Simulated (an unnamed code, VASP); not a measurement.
WC in VASP and in the unnamed code

```
CELL_PARAMETERS angstrom
2.90050 0.02901 0.02901
-1.42513 2.49741 0.01062
0.02829 0.02829 2.82900
ATOMIC_POSITIONS crystal
W 0.00000 0.00000 0.00000
C 0.66667 0.33333 0.50000
```

Change from the starting cell: equal xy, yz and zx shear strains of +2 %.

Alike in both runs: task single point; functional PBE; k mesh 13 × 13 × 12; occupations fermi-dirac, width 0.05 eV; no spin polarisation.

```csv
,VASP,unnamed code
version,VASP 6.6.1,unnamed code
potentials or method,"VASP PAW PBE potentials, release 64 (W_sv, C), cutoff 520 eV","all-electron LAPW, scalar-relativistic"
```

|  | VASP | unnamed code | unnamed code less VASP |
| --- | --- | --- | --- |
| pressure (GPa) | 10.0 | 9.0 | -1.08 |
| traceless stress, the component that is largest in VASP (GPa) | -6.30 | -6.26 | +0.039 |
| rms of the force components (eV/Å) | 0.058 | 0.056 | -0.0017 |

Atom by atom the forces differ by 0.002 eV/Å (rms over components). The unnamed code ran all-electron here, and VASP with PAW potentials.

Neither program's run includes spin-orbit coupling.

Cost of the runs:

|  | VASP | unnamed code |
| --- | --- | --- |
| wall time | not given | 5.6 min |
| run on | 1 core | 1 thread |
| processor | Intel Xeon 6975P-C (Granite Rapids) | Intel Xeon Platinum 8488C (Sapphire Rapids) |
| launch command | `mpirun -np 1 vasp_std > vasp.out` | `dft run input.yaml --threads 1 --pin off --max-ram 3072MiB --backend cpu --events-out ev --progress --plain --runs-dir out` |

Each time is that of a single run on a shared host, so it is rough. A run may also have computed things that aren't shown. The unnamed code was a development build.
